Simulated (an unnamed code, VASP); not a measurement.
## HfH3: VASP beside the unnamed code

```
CELL_PARAMETERS angstrom
5.36717 0.00000 0.00000
-2.68358 4.64810 0.00000
0.00000 0.00000 3.34663
ATOMIC_POSITIONS crystal
Hf 0.66667 0.33333 0.00000
Hf 0.33333 0.66667 0.00000
H 0.66667 0.66667 0.50000
H 0.33333 0.00000 0.50000
H 0.00000 0.33333 0.50000
H 0.00000 0.66667 0.50000
H 0.66667 0.00000 0.50000
H 0.33333 0.33333 0.50000
```

Change from the starting cell: ordered vacancies on the cation sites of aluminium diboride (P6/mmm, No. 191).

Alike in both runs: task relaxation of cell and atoms; functional PBE; k mesh 6 × 6 × 6; occupations gaussian, width 0.1 eV; no spin polarisation.

|  | VASP | unnamed code |
| --- | --- | --- |
| version | VASP 6.6.1 | unnamed code |
| potentials or method | VASP PAW PBE potentials, release 64 (Hf_pv, H), cutoff 600 eV | scalar-relativistic, plane waves, PAW |
| valence electrons in the cell | 26 | 58 |

The unnamed code gave:

| Property | Result |
| --- | --- |
| gap on the k mesh at the Fermi level, each at its own relaxed structure (eV) | none |
| relaxed volume (Å³/atom) | 8.58 |
| relaxed length of the cell vector where the two differ most in proportion (Å) | 5.366 |

Q: What did VASP give for the same quantities?

A: gap on the k mesh at the Fermi level, each at its own relaxed structure (eV): none; relaxed volume (Å³/atom): 8.55; relaxed length of the cell vector where the two differ most in proportion (Å): 5.359.

A gap of «none» marks a metal or a gap that the smearing closes. VASP's potentials hold 26 valence electrons a cell and the unnamed code's 58, so a difference there can come from the potentials and not from the codes.

Neither program's run includes spin-orbit coupling. Noted on VASP's run: the volume moved by over 15 %.

Cost of the runs:

|  | VASP | unnamed code |
| --- | --- | --- |
| wall time | not given | 61 s |
| run on | 1 core | 1 thread |
| processor | Intel Xeon Platinum 8559C (Emerald Rapids) | Intel Xeon Platinum 8375C (Ice Lake) |
| launch command | `mpirun -np 1 vasp_std > vasp.out` | `dft run input.yaml --threads 1 --pin off --max-ram 2048MiB --backend cpu --events-out ev --progress --plain --runs-dir out` |

Each run was timed once on a shared host, so it is rough. The unnamed code's time covers its whole relaxation, of 8 steps. The unnamed code was a development build.
